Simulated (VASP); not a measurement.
Runs of VASP 6.6.1 on ThN2. The structure is that of space group Fm-3m (No. 225), or close to it. The cells are those of the table. 

| cell | k mesh | gap on the mesh (eV) | pressure (GPa) |
| --- | --- | --- | --- |
| a = 4.607 Å, angles 60.0°, 3 atoms | 6 × 6 × 6 | none | -30.0 |
| a = 3.973 Å, angles 60.0°, 3 atoms | 10 × 10 × 10 | none | 0.2 |
| a = 3.972 Å, angles 60.0°, 3 atoms | 10 × 10 × 10 | none | (a) |
| a = 4.018 Å, angles 60.0°, 3 atoms | 6 × 6 × 6 | none | -5.0 |

Alike in all rows: task single point; level PBEsol; potentials or basis VASP PAW PBE potentials, release 64 (Th, N); no spin polarisation; cutoff (eV) 520; smearing gaussian 0.05 eV.

Q: Fill in the values left out.

A: (a) 0.4.

Caveats: the PAW data sets were made with another functional, which shifts forces and pressure a little; spin-orbit coupling is left out, which moves the levels of the heavy elements; the cell stands under tension (at least some runs).

A k mesh can miss the band edges, and the runs leave out spin-orbit coupling on Th.

A gap of «none» marks levels without a gap at the run's occupations.

Time and hardware: 4 timed runs behind this (PBEsol single point; inputs of 3 atoms) took 19 to 98 s of wall time each, on one MPI rank of Intel Xeon Platinum 8488C (Sapphire Rapids). Launch command: `mpirun -np 1 vasp_std > vasp.out`. The hosts were shared with other jobs, which can slow a run.
